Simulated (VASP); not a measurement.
# H2C7 in VASP: a series of runs

H2C7 is run at these levels: LDA; tasks: single point.

Everything below comes from runs of VASP 6.6.1. Logs are shortened: lines on timing, memory, paths and dates and some standing lists are left out, and cuts for length are marked.

## 1. The cell of the first run

The cell holds a slab with vacuum, 36 atoms: a = 4.995 Å, b = 4.995 Å, c = 18.800 Å, α = 90.00°, β = 90.00°, γ = 90.00°.

## 2. Single point, LDA

Input file INCAR:

```
PREC = Accurate ; ENCUT = 520
EDIFF = 1E-6 ; ISMEAR = 0
SIGMA = 0.05 ; LREAL = Auto
LASPH = True ; NELM = 100
ALGO = Normal ; ISIF = 2
LWAVE = False ; LCHARG = False
LDIPOL = True ; IDIPOL = 3
DIPOL = 0.5 0.5 0.347 ; NBANDS = 84
```

Input file KPOINTS:

```
regular mesh
0
Gamma
  5 5 1
```

Input file POSCAR:

```
H2C7
1.0
    4.9946309939      0.0000000000      0.0000000000
    0.0000000000      4.9946309939      0.0000000000
    0.0000000000      0.0000000000     18.8000119722
C H
28 8
Direct
    0.5000000000      0.5000000000      0.2474682362
    0.5000000000      0.0000000000      0.2474682362
    0.0000000000      0.5000000000      0.2474682362
    0.0000000000      0.0000000000      0.2474682362
    0.7500000000      0.5000000000      0.2944328000
    0.7500000000      0.0000000000      0.2944328000
    0.2500000000      0.5000000000      0.2944328000
    0.2500000000      0.0000000000      0.2944328000
    0.7500000000      0.7500000000      0.3413973638
    0.7500000000      0.2500000000      0.3413973638
    0.2500000000      0.7500000000      0.3413973638
    0.2500000000      0.2500000000      0.3413973638
   -0.0026392914      0.7500000000      0.3910380776
   -0.0001223342      0.2500000000      0.3921072331
    0.5002145034      0.7500000000      0.3830663176
    0.5015501469      0.2500000000      0.3844125394
   -0.0021047540     -0.0052998289      0.4410130807
   -0.0021047540      0.5052998289      0.4410130807
    0.5005005448     -0.0106632822      0.4276147376
    0.5005005448      0.5106632822      0.4276147376
    0.2640117322     -0.0108189013      0.4826827513
    0.2640117322      0.5108189013      0.4826827513
    0.7316488333     -0.0031674790      0.4836973700
    0.7316488333      0.5031674790      0.4836973700
    0.3654486561      0.2500000000      0.4977443109
    0.3584295528      0.7500000000      0.5354570528
    0.6323979410      0.2500000000      0.5160431619
    0.6336726913      0.7500000000      0.5209347017
    0.5000000000      0.6422371450      0.2068557463
    0.5000000000      0.3577628550      0.2068557463
    0.5000000000      0.1422371450      0.2068557463
    0.5000000000     -0.1422371450      0.2068557463
    0.0000000000      0.3578221913      0.2067996000
    0.0000000000      0.6421778087      0.2067996000
    0.0000000000     -0.1421778087      0.2067996000
    0.0000000000      0.1421778087      0.2067996000
```

Potentials or basis: VASP PAW LDA potentials, release 64 (C, H).

The run is started by

```console
cat potpaw_LDA.64/C/POTCAR potpaw_LDA.64/H/POTCAR > POTCAR
mpirun -np 1 vasp_std > vasp.out
```

OUTCAR:

```text
PREC = Accurate
   ENCUT = 520
   EDIFF = 1E-6
   ISMEAR = 0
   LREAL = Auto
   LASPH = True
   NELM = 100
   ISIF = 2

 ion  position               nearest neighbor table
   1  0.500  0.500  0.247-  29 1.04  30 1.04   5 1.53   7 1.53
   2  0.500  0.000  0.247-  31 1.04  32 1.04   6 1.53   8 1.53
   3  0.000  0.500  0.247-  33 1.04  34 1.04   5 1.53   7 1.53
   4  0.000  0.000  0.247-  35 1.04  36 1.04   6 1.53   8 1.53
   5  0.750  0.500  0.294-   9 1.53  10 1.53   1 1.53   3 1.53
   6  0.750  0.000  0.294-   9 1.53  10 1.53   2 1.53   4 1.53
[... 10 lines left out ...]
  17  0.998  0.995  0.441-  13 1.54  21 1.54  23 1.55  14 1.57
  18  0.998  0.505  0.441-  13 1.54  22 1.54  24 1.55  14 1.57
  19  0.501  0.989  0.428-  15 1.46  16 1.53  23 1.56  21 1.57  25 1.97
  20  0.501  0.511  0.428-  15 1.46  16 1.53  24 1.56  22 1.57  25 1.97
  21  0.264  0.989  0.483-  25 1.43  17 1.54  19 1.57  26 1.62
  22  0.264  0.511  0.483-  25 1.43  18 1.54  20 1.57  26 1.62
  23  0.732  0.997  0.484-  27 1.49  28 1.50  17 1.55  19 1.56
  24  0.732  0.503  0.484-  27 1.49  28 1.50  18 1.55  20 1.56
  25  0.365  0.250  0.498-  27 1.38  22 1.43  21 1.43  20 1.97  19 1.97
  26  0.358  0.750  0.535-  28 1.40  22 1.62  21 1.62
  27  0.632  0.250  0.516-  25 1.38  24 1.49  23 1.49
  28  0.634  0.750  0.521-  26 1.40  24 1.50  23 1.50
  29  0.500  0.642  0.207-   1 1.04
  30  0.500  0.358  0.207-   1 1.04
  31  0.500  0.142  0.207-   2 1.04
  32  0.500  0.858  0.207-   2 1.04
  33  0.000  0.358  0.207-   3 1.04
  34  0.000  0.642  0.207-   3 1.04
  35  0.000  0.858  0.207-   4 1.04
  36  0.000  0.142  0.207-   4 1.04

  LATTYP: Found a simple tetragonal cell.
 ALAT       =     4.9946309939
 C/A-ratio  =     3.7640442297

  Lattice vectors:

 A1 = (   4.9946309939,   0.0000000000,   0.0000000000)
 A2 = (   0.0000000000,   4.9946309939,   0.0000000000)
 A3 = (   0.0000000000,   0.0000000000,  18.8000119722)

Analysis of symmetry for initial positions (statically):
=====================================================================
 Subroutine PRICEL returns:
 Original cell was already a primitive cell.

 Routine SETGRP: Setting up the symmetry group for a
 simple tetragonal supercell.

 Subroutine GETGRP returns: Found  2 space group operations
 (whereof  1 operations were pure point group operations)
 out of a pool of 16 trial point group operations.

The static configuration has the point symmetry C_1 .
 The point group associated with its full space group is C_1h.

Analysis of symmetry for dynamics (positions and initial velocities):
=====================================================================
 Subroutine PRICEL returns:
 Original cell was already a primitive cell.

 Routine SETGRP: Setting up the symmetry group for a
 simple tetragonal supercell.

 Subroutine GETGRP returns: Found  2 space group operations
 (whereof  1 operations were pure point group operations)
 out of a pool of 16 trial point group operations.

The dynamic configuration has the point symmetry C_1 .
 The point group associated with its full space group is C_1h.

 Subroutine INISYM returns: Found  2 space group operations
 (whereof  1 operations are pure point group operations),
 and found     1 'primitive' translations

----------------------------------------------------------------------------------------

                                     Primitive cell

  volume of cell :     468.9915

  direct lattice vectors                    reciprocal lattice vectors
     4.994630994  0.000000000  0.000000000     0.200214991  0.000000000  0.000000000
     0.000000000  4.994630994  0.000000000     0.000000000  0.200214991  0.000000000
     0.000000000  0.000000000 18.800011972     0.000000000  0.000000000  0.053191455

  length of vectors
     4.994630994  4.994630994 18.800011972     0.200214991  0.200214991  0.053191455

  position of ions in fractional coordinates (direct lattice)
     0.500000000  0.500000000  0.247468236
     0.500000000  0.000000000  0.247468236
     0.000000000  0.500000000  0.247468236
     0.000000000  0.000000000  0.247468236
     0.750000000  0.500000000  0.294432800
     0.750000000  0.000000000  0.294432800
[... 28 lines left out ...]
     0.000000000  0.857822191  0.206799600
     0.000000000  0.142177809  0.206799600

  ion indices of the primitive-cell ions
   primitive index   ion index
                 1           1
                 2           2
                 3           3
                 4           4
                 5           5
                 6           6
[... 28 lines left out ...]
                35          35
                36          36

----------------------------------------------------------------------------------------

 KPOINTS: regular mesh

Automatic generation of k-mesh.
 Grid dimensions read from file:
 generate k-points for:    5    5    1

 Generating k-lattice:

  Cartesian coordinates                     Fractional coordinates (reciprocal lattice)
     0.040042998  0.000000000  0.000000000     0.200000000  0.000000000  0.000000000
     0.000000000  0.040042998  0.000000000     0.000000000  0.200000000  0.000000000
     0.000000000  0.000000000  0.053191455     0.000000000  0.000000000  1.000000000

  Length of vectors
     0.040042998  0.040042998  0.053191455

  Shift w.r.t. Gamma in fractional coordinates (k-lattice)
     0.000000000  0.000000000  0.000000000

 Subroutine IBZKPT returns following result:
 ===========================================

 Found      9 irreducible k-points:

 Following reciprocal coordinates:
            Coordinates               Weight
  0.000000  0.000000  0.000000      1.000000
  0.200000  0.000000  0.000000      2.000000
  0.000000  0.200000  0.000000      2.000000
  0.400000  0.000000  0.000000      2.000000
  0.000000  0.400000  0.000000      2.000000
  0.200000  0.200000  0.000000      4.000000
  0.400000  0.200000  0.000000      4.000000
 -0.200000  0.400000  0.000000      4.000000
  0.400000  0.400000  0.000000      4.000000
   k-points           NKPTS =      9   k-points in BZ     NKDIM =      9   number of bands    NBANDS=     84
   number of dos      NEDOS =    301   number of ions     NIONS =     36
   total plane-waves  NPLWV = 224000
   dimension x,y,z NGX =    40 NGY =   40 NGZ =  140
   dimension x,y,z NGXF=    80 NGYF=   80 NGZF=  280
   ions per type =              28   8
   NGX,Y,Z   is equivalent  to a cutoff of  13.31, 13.31, 12.38 a.u.
   NGXF,Y,Z  is equivalent  to a cutoff of  26.63, 26.63, 24.76 a.u.
 SYSTEM =  unknown system
   PREC   = accura    normal or accurate (medium, high low for compatibility)
   ISTART =      0    job   : 0-new  1-cont  2-samecut
   ICHARG =      2    charge: 1-file 2-atom 10-const
   ISPIN  =      1    spin polarized calculation?
   LNONCOLLINEAR =      F non collinear calculations
   LSORBIT =      F    spin-orbit coupling
   LASPH  =      T    aspherical Exc in radial PAW
   ENCUT  =  520.0 eV  38.22 Ry    6.18 a.u.   9.29  9.29 34.96*2*pi/ulx,y,z
   NELM   =    100;   NELMIN=  2; NELMDL= -5     # of ELM steps
   EDIFF  = 0.1E-05   stopping-criterion for ELM
   LREAL  =      T    real-space projection
   EDIFFG = 0.1E-04   stopping-criterion for IOM
   NSW    =      0    number of steps for IOM
   IBRION =     -1    ionic relax: 0-MD 1-quasi-New 2-CG
   NFREE  =      0    steps in history (QN), initial steepest desc. (CG)
   ISIF   =      2    stress and relaxation
   ISYM   =      2    0-nonsym 1-usesym 2-fastsym
   POTIM  = 0.5000    time-step for ionic-motion
   TEBEG  =    0.0;   TEEND  =   0.0 temperature during run
   PSTRESS=    0.0 pullay stress
   NELECT =     120.0000    total number of electrons
   NUPDOWN=      -1.0000    fix difference up-down
   EMIN   =  10.00;   EMAX   =-10.00  energy-range for DOS
   EFERMI =   0.00;   METHOD = LEGACY
   ISMEAR =     0;   SIGMA  =   0.05  broadening in eV -4-tet -1-fermi 0-gaus
   EFERMI_NEDOS =   21; number of points for ismear=-14 and -15
   IALGO  =     38    algorithm
   IMIX   =      4    mixing-type and parameters
     AMIX     =   0.40;   BMIX     =  1.00
     AMIX_MAG =   1.60;   BMIX_MAG =  1.00
  volume/ion in A,a.u.               =      13.03        87.91
  Fermi-wavevector in a.u.,A,eV,Ry     =   1.039314  1.964019 14.696664  1.080174
  Thomas-Fermi vector in A             =   2.173839
   LORBIT       =      0    0 simple, 1 ext, 2 COOP (PROOUT), +10 PAW based schemes
   GGA     = CA    functional components
   LHFCALC =     F    Hartree Fock is set to
   AEXX    =    0.0000 exact exchange contribution
   IVDW    =     0    specifies the selected vdW correction
   LEPSILON=     F    determine dielectric tensor
   LRPA    =     F    only Hartree local field effects (RPA)
 non-spin polarized calculation
 Gauss-broadening in eV      SIGMA  =   0.05
  energy-cutoff  :      520.00
  volume of cell :      468.99
 maximum number of plane-waves:     12689
 NGX is ok and might be reduce to    40

 dipolmoment           0.000000      0.000000     -0.000222 electrons x Angstroem

 number of electron     120.0000006 magnetization

 dipolmoment           0.000000      0.000000      0.580731 electrons x Angstroem

 Free energy of the ion-electron system (eV)
  ---------------------------------------------------
  ext. energy  EPLUGINS =         0.00000000
  ---------------------------------------------------
  free energy    TOTEN  =      -293.47100530 eV

  energy without entropy =     -293.47100530  energy(sigma->0) =     -293.47100530

 E-fermi :   1.4050     XC(G=0):  -5.8873

 val. band max:        1.1544446873   @ k =   0.0000   0.0000   0.0000
 cond. band min:       1.9962248479   @ k =   0.4000   0.0000   0.0000
 fundamental gap:      0.8417801606
 Fermi energy:         1.4050290548

 k-point     1 :       0.0000    0.0000    0.0000
  band No.  band energies     occupation
      1     -20.7523      2.00000
      2     -19.1342      2.00000
      3     -16.7541      2.00000
      4     -16.2818      2.00000
      5     -16.2221      2.00000
      6     -15.9453      2.00000
[... 64 lines left out ...]
     71       6.3540      0.00000
     72       6.3994      0.00000
[... 598 lines left out ...]
     71       6.6464      0.00000
     72       6.8026      0.00000
 [bands above 72 left out]

------------------------ aborting loop because EDIFF is reached ----------------------------------------

 vacuum level on the upper side and lower side of the slab       (xc-potential included)         1.894        -2.187

  FORCE on cell =-STRESS in cart. coord.  units (eV):
  Direction    XX          YY          ZZ          XY          YZ          ZX
  --------------------------------------------------------------------------------------
  -------------------------------------------------------------------------------------
  Total       -2.5787837     73.7201645     -0.5352515      0.0000000      0.0000000     -0.0343449
  in kB       -8.8096886    251.8441900     -1.8285362      0.0000000      0.0000000     -0.1173298
  external PRESSURE =      80.4019884 kB  Pullay stress =       0.0000000 kB

 VOLUME and BASIS-vectors are now :
 -----------------------------------------------------------------------------
  energy-cutoff  :      520.00
  volume of cell :      468.99
      direct lattice vectors                 reciprocal lattice vectors
     4.994630994  0.000000000  0.000000000     0.200214991  0.000000000  0.000000000
     0.000000000  4.994630994  0.000000000     0.000000000  0.200214991  0.000000000
     0.000000000  0.000000000 18.800011972     0.000000000  0.000000000  0.053191455

 POSITION                                       TOTAL-FORCE (eV/Angst)
 -----------------------------------------------------------------------------------
      2.49732      2.49732      4.65241         0.007999     -0.021339      1.998164
      2.49732      0.00000      4.65241         0.007999      0.021339      1.998164
      0.00000      2.49732      4.65241        -0.003573     -0.026934      1.821503
      0.00000      0.00000      4.65241        -0.003573      0.026934      1.821503
      3.74597      2.49732      5.53534         0.672767      0.007770     -1.963845
      3.74597      0.00000      5.53534         0.672767     -0.007770     -1.963845
[... 28 lines left out ...]
      0.00000      4.28451      3.88783         0.004222     -0.037126     -0.035393
      0.00000      0.71013      3.88783         0.001886      0.032901     -0.040220
 -----------------------------------------------------------------------------------
    total drift:                               -0.027682      0.000000     -0.005993

  FREE ENERGIE OF THE ION-ELECTRON SYSTEM (eV)
  ---------------------------------------------------
  free  energy   TOTEN  =      -293.4710053018 eV

  energy  without entropy=     -293.4710053018  energy(sigma->0) =     -293.47100530

 vacuum level on the upper side and lower side of the slab         7.074         2.874
```

Run time: 25 min. Hardware: 1 thread of Intel Xeon 8259CL, shared host; peak memory 0.5 GiB.

What came out:

```
Free energy            : -293.4710 eV
Largest force          : 7.424 eV/Å
Band gap on the k mesh : 0.84 eV (least direct gap 0.91 eV)
```

Forces on the atoms (eV/Å):
```
C    0.008 -0.021  1.998
C    0.008  0.021  1.998
C   -0.004 -0.027  1.822
C   -0.004  0.027  1.822
C    0.673  0.008 -1.964
C    0.673 -0.008 -1.964
C   -0.669  0.012 -1.918
C   -0.669 -0.012 -1.918
C    0.951  0.000 -1.158
C    0.884  0.000 -0.385
C   -1.165  0.000 -0.907
C   -0.680  0.000 -0.192
C    0.000  0.000  0.001
C    0.001  0.000  0.004
C   -0.008  0.000  0.001
C    0.001  0.000  0.021
C    0.000  0.001  0.011
C    0.000 -0.001  0.011
C    0.006  0.006 -0.021
C    0.006 -0.006 -0.021
C   -0.045 -0.055  0.017
C   -0.045  0.055  0.017
C    0.047 -0.007  0.006
C    0.047  0.007  0.006
C   -0.041  0.000  7.424
C   -0.048  0.000 -4.558
C    0.031  0.000  0.080
C    0.032  0.000  0.061
H    0.001  0.032 -0.033
H   -0.003 -0.033 -0.037
H   -0.003  0.033 -0.037
H    0.001 -0.032 -0.033
H    0.002 -0.033 -0.040
H    0.004  0.037 -0.035
H    0.004 -0.037 -0.035
H    0.002  0.033 -0.040
```

## 3. Single point, LDA

Input file INCAR:

```
SYSTEM = H2C7
ALGO = Normal
DIPOL = 0.5 0.5 0.348
EDIFF = 1E-7
ENCUT = 520
GGA = CA
IDIPOL = 3
ISIF = 2
ISMEAR = 0
LASPH = .True.
LCHARG = .False.
LDIPOL = .True.
LREAL = Auto
LWAVE = .False.
NBANDS = 84
NELM = 100
PREC = Accurate
SIGMA = 0.05
```

Input file KPOINTS:

```
k-points
0
Gamma
  5 5 1
  0 0 0
```

Input file POSCAR:

```
H2C7
1.0
    4.9946309939      0.0000000000      0.0000000000
    0.0000000000      4.9946309939      0.0000000000
    0.0000000000      0.0000000000     18.8000119722
C H
28 8
Direct
    0.5000000000      0.5000000000      0.2474682362
    0.5000000000      0.0000000000      0.2474682362
    0.0000000000      0.5000000000      0.2474682362
    0.0000000000      0.0000000000      0.2474682362
    0.7500000000      0.5000000000      0.2944328000
    0.7500000000      0.0000000000      0.2944328000
    0.2500000000      0.5000000000      0.2944328000
    0.2500000000      0.0000000000      0.2944328000
    0.7500000000      0.7500000000      0.3413973638
    0.7500000000      0.2500000000      0.3413973638
    0.2500000000      0.7500000000      0.3413973638
    0.2500000000      0.2500000000      0.3413973638
   -0.0012693178      0.7500000000      0.3920346048
    0.0008368647      0.2500000000      0.3929694608
    0.4999748796      0.7500000000      0.3842927300
    0.5006664904      0.2500000000      0.3858021160
   -0.0005484953     -0.0049744876      0.4426944639
   -0.0005484953      0.5049744876      0.4426944639
    0.4990236409     -0.0101890066      0.4297028831
    0.4990236409      0.5101890066      0.4297028831
    0.2657798662     -0.0094161000      0.4860545754
    0.2657798662      0.5094161000      0.4860545754
    0.7327772097     -0.0033090110      0.4855138853
    0.7327772097      0.5033090110      0.4855138853
    0.3654591337      0.2500000000      0.5051379232
    0.3603586966      0.7500000000      0.5428506651
    0.6358168565      0.2500000000      0.5184563455
    0.6340162983      0.7500000000      0.5228380515
    0.5000000000      0.6422371450      0.2068557463
    0.5000000000      0.3577628550      0.2068557463
    0.5000000000      0.1422371450      0.2068557463
    0.5000000000     -0.1422371450      0.2068557463
    0.0000000000      0.3578221913      0.2067996000
    0.0000000000      0.6421778087      0.2067996000
    0.0000000000     -0.1421778087      0.2067996000
    0.0000000000      0.1421778087      0.2067996000
```

Potentials or basis: VASP PAW LDA potentials, release 64 (C, H).

The run is started by

```console
cat potpaw_LDA.64/C/POTCAR potpaw_LDA.64/H/POTCAR > POTCAR
mpirun -np 1 vasp_std > vasp.out
```

Wall time 27 min (1 thread of Intel Xeon 8259CL, shared host); peak memory 0.51 GiB.

The run converged. Its results:

```
Free energy            : -293.6433 eV
Largest force          : 5.859 eV/Å
Band gap on the k mesh : 0.82 eV (least direct gap 0.84 eV)
```

Forces on the atoms (eV/Å):
```
C    0.001 -0.018  2.005
C    0.001  0.018  2.005
C    0.000 -0.029  1.832
C    0.000  0.029  1.832
C    0.623  0.009 -1.789
C    0.623 -0.009 -1.789
C   -0.616  0.009 -1.780
C   -0.616 -0.009 -1.780
C    0.840  0.000 -0.404
C    0.685  0.000  0.362
C   -0.975  0.000 -0.306
C   -0.570  0.000  0.363
C    0.007  0.000  0.004
C   -0.002  0.000  0.002
C   -0.008  0.000  0.005
C   -0.009  0.000  0.008
C    0.003  0.007  0.014
C    0.003 -0.007  0.014
C    0.008  0.011 -0.015
C    0.008 -0.011 -0.015
C   -0.033 -0.048  0.026
C   -0.033  0.048  0.026
C    0.042  0.000  0.004
C    0.042  0.000  0.004
C   -0.044  0.000  5.395
C   -0.055  0.000 -5.859
C    0.034  0.000  0.069
C    0.039  0.000  0.057
H    0.001  0.034 -0.035
H   -0.002 -0.034 -0.038
H   -0.002  0.034 -0.038
H    0.001 -0.034 -0.035
H    0.000 -0.032 -0.039
H    0.002  0.036 -0.033
H    0.002 -0.036 -0.033
H    0.000  0.032 -0.039
```

Levels at points of the mesh, in eV from the valence-band top:
```tsv
k point	band 58	band 59	band 60	band 61	band 62	band 63
(0.00, 0.00, 0.00)	-0.48	-0.40	0.00	0.84	1.18	2.52
```
